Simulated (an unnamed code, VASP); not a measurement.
# HfO2: VASP beside the unnamed code

```
CELL_PARAMETERS angstrom
4.88037 0.00000 0.00000
0.00000 4.88037 0.00000
0.00000 0.00000 3.23768
ATOMIC_POSITIONS crystal
Hf 0.00000 0.00000 0.00000
Hf 0.50000 0.50000 0.50000
O 0.19482 0.80518 0.50000
O 0.30518 0.30518 0.00000
O 0.69482 0.69482 0.00000
O 0.80518 0.19482 0.50000
```

Alike in both runs: task single point; functional PBE; k mesh 6 × 6 × 8; occupations gaussian, width 0.05 eV; no spin polarisation.

```csv
,VASP,unnamed code
version,VASP 6.6.1,unnamed code
potentials or method,"VASP PAW PBE potentials, release 64 (Hf_pv, O)","scalar-relativistic, plane waves, PAW"
plane-wave cutoff (eV),520,420
valence electrons in the cell,44,76
```

```tsv
	VASP	unnamed code	unnamed code less VASP
gap on the k mesh at the Fermi level (eV)	3.84	3.90	+0.059
least direct gap on the mesh (eV)	3.84	3.90	+0.059
pressure (GPa)	-2.7	0.0	+2.75
traceless stress, the component that is largest in VASP (GPa)	-0.50	-0.02	+0.481
rms of the force components (eV/Å)	0.024	0.001	-0.0235
```

Atom by atom the forces differ by 0.023 eV/Å (rms over components). With one functional, cell and mesh, what is left measures potentials, basis and numerics. VASP's potentials hold 44 valence electrons a cell and the unnamed code's 76, so a difference there can come from the potentials and not from the codes.

Spin-orbit coupling is off throughout.

Run times:

- unnamed code: 11 s of wall time on 1 thread of an Arm Neoverse V1, started by `dft run input.yaml --threads 1 --pin off --max-ram 2560MiB --backend cpu --events-out ev --progress --plain --runs-dir out`.

Each time is that of a single run on a shared host, so it is rough. A time includes anything else that the run computed. The unnamed code was a development build.
